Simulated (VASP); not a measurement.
# Ga32AgP32 (a cell with a defect) in VASP: single point with PBEsol

Aim: the single point of Ga32AgP32 (a cell with a defect) with PBEsol.

Program: VASP 6.6.1. These are calculated values, not measurements. Logs are shortened: lines on timing, memory, paths and dates and some standing lists are left out, and cuts for length are marked.

### 1 The cell of the first run

The cell holds a defect, 65 atoms: a = 10.877 Å, b = 10.877 Å, c = 10.877 Å, α = 90.00°, β = 90.00°, γ = 90.00°.

### 2 Single point, PBEsol

Contents of INCAR:

```
PREC = Accurate
ENCUT = 400
EDIFF = 1E-6
ISMEAR = -1
SIGMA = 0.05
LREAL = Auto
LASPH = T
NELM = 120
ALGO = Normal
ISIF = 2
LWAVE = F
LCHARG = T
GGA = PS
LELF = T
LVHAR = T
NBANDS = 332
NELECT = 586.0
ISYM = 0
GGA_COMPAT = F
```

Contents of KPOINTS:

```
Automatic mesh
0
Gamma
  1 1 1
  0.25 0.25 0.25
```

Contents of POSCAR:

```
Ga32AgP32
1.0
   10.8769760000      0.0000000000      0.0000000000
    0.0000000000     10.8769760000      0.0000000000
    0.0000000000      0.0000000000     10.8769760000
Ga P Ag
32 32 1
Direct
    0.9997660000      0.9999400000      0.0001620000
    0.9976780000      0.9979210000      0.4983450000
    0.9977790000      0.4982350000      0.9981610000
    0.9992120000      0.5011560000      0.5012890000
    0.4980010000      0.9979230000      0.9980580000
    0.5009300000      0.9995070000      0.5012500000
    0.5008910000      0.5011040000      0.9995890000
    0.5102770000      0.5106440000      0.5106740000
    0.2485080000      0.2487830000      0.9991590000
    0.2401850000      0.2405920000      0.5101740000
    0.2507870000      0.7516140000      0.9983810000
    0.2488890000      0.7511380000      0.5014500000
    0.7514610000      0.2510060000      0.9983320000
    0.7508240000      0.2491200000      0.5014150000
    0.7498250000      0.7500040000      0.0004420000
    0.7520550000      0.7522740000      0.4989340000
    0.2484420000      0.9989960000      0.2488020000
    0.2508630000      0.9980710000      0.7519440000
    0.2406530000      0.5097090000      0.2410060000
    0.2487620000      0.5013260000      0.7512060000
    0.7515900000      0.9980290000      0.2511640000
    0.7497850000      0.0002450000      0.7501540000
    0.7507660000      0.5013380000      0.2491500000
    0.7521810000      0.4987270000      0.7525110000
    0.9987250000      0.2487280000      0.2488520000
    0.9978690000      0.2509180000      0.7519570000
    0.9980030000      0.7515900000      0.2512100000
    0.0000980000      0.7500130000      0.7501800000
    0.5097240000      0.2405120000      0.2406830000
    0.5010770000      0.2490330000      0.7511820000
    0.5010460000      0.7510760000      0.2491760000
    0.4985790000      0.7522400000      0.7524950000
    0.1243680000      0.1246560000      0.1247350000
    0.1185230000      0.1186590000      0.6304460000
    0.1187300000      0.6300090000      0.1191320000
    0.1247040000      0.6252020000      0.6252650000
    0.6300290000      0.1186880000      0.1189480000
    0.6249390000      0.1249800000      0.6252830000
    0.6249140000      0.6252000000      0.1250460000
    0.6316860000      0.6318130000      0.6320780000
    0.3745440000      0.3745990000      0.1217050000
    0.3752680000      0.3755830000      0.6285510000
    0.3745100000      0.8746830000      0.1250080000
    0.3748750000      0.8751050000      0.6252220000
    0.8744350000      0.3747670000      0.1250180000
    0.8749230000      0.3749760000      0.6252360000
    0.8747950000      0.8748820000      0.1246880000
    0.8748970000      0.8751070000      0.6258610000
    0.3743750000      0.1214890000      0.3747890000
    0.3745060000      0.1249020000      0.8748590000
    0.3753220000      0.6283890000      0.3757010000
    0.3747760000      0.6250360000      0.8752870000
    0.8744450000      0.1249020000      0.3748850000
    0.8746660000      0.1244600000      0.8751520000
    0.8748520000      0.6250460000      0.3751580000
    0.8749450000      0.6257130000      0.8753300000
    0.1212850000      0.3746420000      0.3748780000
    0.1246210000      0.3747380000      0.8748140000
    0.1246360000      0.8746790000      0.3748620000
    0.1243100000      0.8748850000      0.8751740000
    0.6281360000      0.3755770000      0.3756480000
    0.6248170000      0.3749920000      0.8752770000
    0.6248220000      0.8751060000      0.3751620000
    0.6254990000      0.8751080000      0.8752770000
    0.3755420000      0.3749970000      0.3760300000
```

Potentials or basis: VASP PAW PBE potentials, release 64 (Ga_d, P, Ag).

Run with:

```
$ cat potpaw_PBE.64/Ga_d/POTCAR potpaw_PBE.64/P/POTCAR potpaw_PBE.64/Ag/POTCAR > POTCAR
$ mpirun -np 1 vasp_std > vasp.out
```

OUTCAR:

```text
PREC = Accurate
   ENCUT = 400
   EDIFF = 1E-6
   ISMEAR = -1
   LREAL = Auto
   LASPH = T
   NELM = 120
   ISIF = 2
   GGA = PS
   NELECT = 586.0
   ISYM = 0

 ion  position               nearest neighbor table
   1  1.000  1.000  0.000-  33 2.35  47 2.35  60 2.35  54 2.35
   2  0.998  0.998  0.498-  48 2.34  53 2.35  59 2.35  34 2.35
   3  0.998  0.498  0.998-  56 2.34  45 2.35  58 2.35  35 2.35
   4  0.999  0.501  0.501-  36 2.35  55 2.35  46 2.35  57 2.36
   5  0.498  0.998  0.998-  64 2.34  50 2.35  43 2.35  37 2.35
   6  0.501  1.000  0.501-  38 2.35  63 2.35  44 2.35  49 2.36
   7  0.501  0.501  1.000-  39 2.35  52 2.35  62 2.35  41 2.36
   8  0.510  0.511  0.511-  40 2.29  51 2.44  42 2.44  61 2.44  65 2.54
   9  0.249  0.249  0.999-  33 2.35  50 2.35  58 2.35  41 2.35
  10  0.240  0.241  0.510-  34 2.29  57 2.44  42 2.44  49 2.44  65 2.54
  11  0.251  0.752  0.998-  60 2.34  43 2.35  52 2.35  35 2.35
  12  0.249  0.751  0.501-  44 2.35  36 2.35  59 2.35  51 2.35
  13  0.751  0.251  0.998-  54 2.34  45 2.35  62 2.35  37 2.35
  14  0.751  0.249  0.501-  46 2.35  38 2.35  53 2.35  61 2.35
  15  0.750  0.750  0.000-  47 2.35  39 2.35  56 2.35  64 2.35
  16  0.752  0.752  0.499-  48 2.34  55 2.35  63 2.35  40 2.35
  17  0.248  0.999  0.249-  33 2.35  43 2.35  59 2.35  49 2.35
  18  0.251  0.998  0.752-  60 2.34  50 2.35  44 2.35  34 2.35
  19  0.241  0.510  0.241-  35 2.29  51 2.44  57 2.44  41 2.44  65 2.54
  20  0.249  0.501  0.751-  52 2.35  36 2.35  58 2.35  42 2.35
  21  0.752  0.998  0.251-  47 2.34  53 2.35  63 2.35  37 2.35
  22  0.750  0.000  0.750-  54 2.35  38 2.35  48 2.35  64 2.35
[... 24 lines left out ...]
  47  0.875  0.875  0.125-  21 2.34  27 2.34  15 2.35   1 2.35
  48  0.875  0.875  0.626-  16 2.34   2 2.34  22 2.35  28 2.35
  49  0.374  0.121  0.375-  17 2.35   6 2.36  29 2.44  10 2.44  65 2.76
  50  0.375  0.125  0.875-  18 2.35   5 2.35   9 2.35  30 2.35
  51  0.375  0.628  0.376-  12 2.35  31 2.35   8 2.44  19 2.44  65 2.76
  52  0.375  0.625  0.875-  11 2.35  20 2.35  32 2.35   7 2.35
  53  0.874  0.125  0.375-  21 2.35   2 2.35  25 2.35  14 2.35
  54  0.875  0.124  0.875-  26 2.34  13 2.34  22 2.35   1 2.35
  55  0.875  0.625  0.375-  27 2.35  23 2.35  16 2.35   4 2.35
  56  0.875  0.626  0.875-  24 2.34   3 2.34  15 2.35  28 2.35
  57  0.121  0.375  0.375-  25 2.35   4 2.36  10 2.44  19 2.44  65 2.77
  58  0.125  0.375  0.875-  26 2.35   3 2.35   9 2.35  20 2.35
  59  0.125  0.875  0.375-  27 2.34   2 2.35  17 2.35  12 2.35
  60  0.124  0.875  0.875-  11 2.34  18 2.34  28 2.35   1 2.35
  61  0.628  0.376  0.376-  23 2.35  14 2.35   8 2.44  29 2.44  65 2.75
  62  0.625  0.375  0.875-  13 2.35  30 2.35  24 2.35   7 2.35
  63  0.625  0.875  0.375-  21 2.35  31 2.35  16 2.35   6 2.35
  64  0.625  0.875  0.875-  32 2.34   5 2.34  22 2.35  15 2.35
  65  0.376  0.375  0.376-  10 2.54  29 2.54  19 2.54   8 2.54  42 2.75  61 2.75  51 2.76  49 2.76
                            57 2.77  41 2.77

IMPORTANT INFORMATION: All symmetrisations will be switched off!
NOSYMM: (Re-)initialisation of all symmetry stuff for point group C_1.

----------------------------------------------------------------------------------------

                                     Primitive cell

  volume of cell :    1286.8399

  direct lattice vectors                    reciprocal lattice vectors
    10.876976000  0.000000000  0.000000000     0.091937318  0.000000000  0.000000000
     0.000000000 10.876976000  0.000000000     0.000000000  0.091937318  0.000000000
     0.000000000  0.000000000 10.876976000     0.000000000  0.000000000  0.091937318

  length of vectors
    10.876976000 10.876976000 10.876976000     0.091937318  0.091937318  0.091937318

  position of ions in fractional coordinates (direct lattice)
     0.999766000  0.999940000  0.000162000
     0.997678000  0.997921000  0.498345000
     0.997779000  0.498235000  0.998161000
     0.999212000  0.501156000  0.501289000
     0.498001000  0.997923000  0.998058000
     0.500930000  0.999507000  0.501250000
[... 57 lines left out ...]
     0.625499000  0.875108000  0.875277000
     0.375542000  0.374997000  0.376030000

  ion indices of the primitive-cell ions
   primitive index   ion index
                 1           1
                 2           2
                 3           3
                 4           4
                 5           5
                 6           6
[... 57 lines left out ...]
                64          64
                65          65

----------------------------------------------------------------------------------------

 KPOINTS: Automatic mesh

Automatic generation of k-mesh.
 Grid dimensions read from file:
 generate k-points for:    1    1    1

 Generating k-lattice:

  Cartesian coordinates                     Fractional coordinates (reciprocal lattice)
     0.091937318  0.000000000  0.000000000     1.000000000  0.000000000  0.000000000
     0.000000000  0.091937318  0.000000000     0.000000000  1.000000000  0.000000000
     0.000000000  0.000000000  0.091937318     0.000000000  0.000000000  1.000000000

  Length of vectors
     0.091937318  0.091937318  0.091937318

  Shift w.r.t. Gamma in fractional coordinates (k-lattice)
     0.250000000  0.250000000  0.250000000

 Subroutine IBZKPT returns following result:
 ===========================================

 Found      4 irreducible k-points:

 Following reciprocal coordinates:
            Coordinates               Weight
  0.250000  0.250000  0.250000      2.000000
 -0.250000  0.250000  0.250000      2.000000
 -0.250000 -0.250000  0.250000      2.000000
  0.250000 -0.250000  0.250000      2.000000
   k-points           NKPTS =      4   k-points in BZ     NKDIM =      4   number of bands    NBANDS=    332
   number of dos      NEDOS =    301   number of ions     NIONS =     65
   total plane-waves  NPLWV = 373248
   dimension x,y,z NGX =    72 NGY =   72 NGZ =   72
   dimension x,y,z NGXF=   144 NGYF=  144 NGZF=  144
   ions per type =              32  32   1
   NGX,Y,Z   is equivalent  to a cutoff of  11.00, 11.00, 11.00 a.u.
   NGXF,Y,Z  is equivalent  to a cutoff of  22.01, 22.01, 22.01 a.u.
 SYSTEM =  unknown system
   PREC   = accura    normal or accurate (medium, high low for compatibility)
   ISTART =      0    job   : 0-new  1-cont  2-samecut
   ICHARG =      2    charge: 1-file 2-atom 10-const
   ISPIN  =      1    spin polarized calculation?
   LNONCOLLINEAR =      F non collinear calculations
   LSORBIT =      F    spin-orbit coupling
   LASPH  =      T    aspherical Exc in radial PAW
   ENCUT  =  400.0 eV  29.40 Ry    5.42 a.u.  17.74 17.74 17.74*2*pi/ulx,y,z
   NELM   =    120;   NELMIN=  2; NELMDL= -5     # of ELM steps
   EDIFF  = 0.1E-05   stopping-criterion for ELM
   LREAL  =      T    real-space projection
   EDIFFG = 0.1E-04   stopping-criterion for IOM
   NSW    =      0    number of steps for IOM
   IBRION =     -1    ionic relax: 0-MD 1-quasi-New 2-CG
   NFREE  =      0    steps in history (QN), initial steepest desc. (CG)
   ISIF   =      2    stress and relaxation
   ISYM   =      0    0-nonsym 1-usesym 2-fastsym
   POTIM  = 0.5000    time-step for ionic-motion
   TEBEG  =    0.0;   TEEND  =   0.0 temperature during run
   PSTRESS=    0.0 pullay stress
   NELECT =     586.0000    total number of electrons
   NUPDOWN=      -1.0000    fix difference up-down
   EMIN   =  10.00;   EMAX   =-10.00  energy-range for DOS
   EFERMI =   0.00;   METHOD = LEGACY
   ISMEAR =    -1;   SIGMA  =   0.05  broadening in eV -4-tet -1-fermi 0-gaus
   EFERMI_NEDOS =   21; number of points for ismear=-14 and -15
   IALGO  =     38    algorithm
   IMIX   =      4    mixing-type and parameters
     AMIX     =   0.40;   BMIX     =  1.00
     AMIX_MAG =   1.60;   BMIX_MAG =  1.00
  volume/ion in A,a.u.               =      19.80       133.60
  Fermi-wavevector in a.u.,A,eV,Ry     =   1.259503  2.380116 21.583572  1.586348
  Thomas-Fermi vector in A             =   2.393059
   LORBIT       =      0    0 simple, 1 ext, 2 COOP (PROOUT), +10 PAW based schemes
   GGA     = PS    functional components
   LHFCALC =     F    Hartree Fock is set to
   AEXX    =    0.0000 exact exchange contribution
   IVDW    =     0    specifies the selected vdW correction
   LEPSILON=     F    determine dielectric tensor
   LRPA    =     F    only Hartree local field effects (RPA)
 non-spin polarized calculation
  energy-cutoff  :      400.00
  volume of cell :     1286.84
 maximum number of plane-waves:     23336
 NGX is ok and might be reduce to    70
   NGX = 35   NGY = 35   NGZ = 35

 number of electron     585.9999952 magnetization

 Free energy of the ion-electron system (eV)
  ---------------------------------------------------
  ext. energy  EPLUGINS =         0.00000000
  ---------------------------------------------------
  free energy    TOTEN  =      -323.88913014 eV

  energy without entropy =     -323.88913003  energy(sigma->0) =     -323.88913009

 E-fermi :   5.4679     XC(G=0): -10.1287

 val. band max:        4.5710283237   @ k =   0.2500  -0.2500   0.2500
 cond. band min:       6.3330809601   @ k =   0.2500  -0.2500   0.2500
 fundamental gap:      1.7620526364
 Fermi energy:         5.4679382037

 k-point     1 :       0.2500    0.2500    0.2500
  band No.  band energies     occupation
      1     -10.0636      2.00000
      2     -10.0558      2.00000
      3     -10.0555      2.00000
      4     -10.0533      2.00000
      5     -10.0156      2.00000
      6     -10.0156      2.00000
[... 1221 lines left out ...]
    304       7.2684      0.00000
    305       7.3302      0.00000
 [bands above 305 left out]

------------------------ aborting loop because EDIFF is reached ----------------------------------------

  FORCE on cell =-STRESS in cart. coord.  units (eV):
  Direction    XX          YY          ZZ          XY          YZ          ZX
  --------------------------------------------------------------------------------------
  -------------------------------------------------------------------------------------
  Total       -3.6312704     -3.6302799     -3.6296759      0.3029721      0.3088767      0.2287322
  in kB       -4.5211058     -4.5198725     -4.5191204      0.3772148      0.3845664      0.2847825
  external PRESSURE =      -4.5200329 kB  Pullay stress =       0.0000000 kB

 VOLUME and BASIS-vectors are now :
 -----------------------------------------------------------------------------
  energy-cutoff  :      400.00
  volume of cell :     1286.84
      direct lattice vectors                 reciprocal lattice vectors
    10.876976000  0.000000000  0.000000000     0.091937318  0.000000000  0.000000000
     0.000000000 10.876976000  0.000000000     0.000000000  0.091937318  0.000000000
     0.000000000  0.000000000 10.876976000     0.000000000  0.000000000  0.091937318

 POSITION                                       TOTAL-FORCE (eV/Angst)
 -----------------------------------------------------------------------------------
     10.87443     10.87632      0.00176        -0.011986     -0.009216     -0.012497
     10.85172     10.85436      5.42049        -0.016954     -0.017874     -0.002477
     10.85282      5.41929     10.85697        -0.017971     -0.003080     -0.018343
     10.86840      5.45106      5.45251        -0.018124     -0.013570     -0.012247
      5.41674     10.85438     10.85585        -0.003412     -0.017530     -0.016438
      5.44860     10.87161      5.45208        -0.013157     -0.017621     -0.011067
[... 57 lines left out ...]
      6.80354      9.51853      9.52037        -0.005793      0.015706      0.017405
      4.08476      4.07883      4.09007         0.003803      0.012562      0.002285
 -----------------------------------------------------------------------------------
    total drift:                               -0.010647     -0.002410      0.002109

  FREE ENERGIE OF THE ION-ELECTRON SYSTEM (eV)
  ---------------------------------------------------
  free  energy   TOTEN  =      -323.8891301449 eV

  energy  without entropy=     -323.8891300292  energy(sigma->0) =     -323.88913009
```

Run time: 63 min. Hardware: 1 thread of Intel Xeon 8259CL, shared host; peak memory 1.2 GiB.

Results:

| Quantity | Value |
| --- | --- |
| Free energy | -323.8891 eV |
| Largest force | 0.061 eV/Å |

Forces on the atoms (eV/Å):
```
Ga  -0.012 -0.009 -0.012
Ga  -0.017 -0.018 -0.002
Ga  -0.018 -0.003 -0.018
Ga  -0.018 -0.014 -0.012
Ga  -0.003 -0.018 -0.016
Ga  -0.013 -0.018 -0.011
Ga  -0.009 -0.009 -0.016
Ga   0.002  0.000  0.000
Ga  -0.015 -0.015 -0.012
Ga  -0.021 -0.025 -0.014
Ga  -0.009 -0.010 -0.006
Ga  -0.021 -0.013 -0.011
Ga  -0.011 -0.008 -0.007
Ga  -0.011 -0.017 -0.009
Ga  -0.013 -0.009 -0.012
Ga  -0.004 -0.002 -0.010
Ga  -0.013 -0.012 -0.013
Ga  -0.011 -0.006 -0.013
Ga  -0.026 -0.012 -0.026
Ga  -0.015 -0.009 -0.011
Ga  -0.016 -0.001 -0.006
Ga  -0.014 -0.009 -0.013
Ga  -0.007 -0.010 -0.015
Ga  -0.008 -0.011 -0.003
Ga  -0.009 -0.011 -0.013
Ga  -0.004 -0.006 -0.016
Ga  -0.008 -0.009 -0.012
Ga  -0.015 -0.011 -0.011
Ga  -0.011 -0.022 -0.023
Ga  -0.013 -0.013 -0.010
Ga  -0.009 -0.010 -0.015
Ga  -0.011 -0.002 -0.005
P    0.008  0.008  0.008
P    0.023  0.022  0.052
P    0.024  0.050  0.021
P    0.008  0.012  0.012
P    0.053  0.021  0.021
P    0.014  0.003  0.012
P    0.009  0.010  0.006
P   -0.027 -0.029 -0.032
P    0.031  0.034  0.027
P   -0.017 -0.021  0.022
P    0.008  0.008  0.011
P    0.017  0.011  0.013
P    0.005  0.009  0.012
P    0.011  0.017  0.011
P    0.014  0.005 -0.001
P    0.017  0.015 -0.007
P    0.032  0.024  0.036
P    0.012  0.011  0.006
P   -0.014  0.019 -0.015
P    0.015  0.011  0.008
P    0.006  0.009  0.010
P    0.011 -0.003  0.012
P    0.009  0.010  0.018
P    0.020 -0.007  0.016
P    0.024  0.030  0.032
P    0.012  0.009  0.009
P    0.013  0.008  0.013
P    0.000  0.011  0.010
P    0.021 -0.019 -0.018
P    0.014  0.017  0.008
P    0.013  0.008  0.017
P   -0.006  0.016  0.017
Ag   0.004  0.013  0.002
```

Caveat: the cell carries a net charge on a neutralising background, which shifts energy and pressure; the cell is charged against a uniform background, so pressure and absolute levels hang on convention; the PAW data sets were made with another functional, which shifts forces and pressure a little.
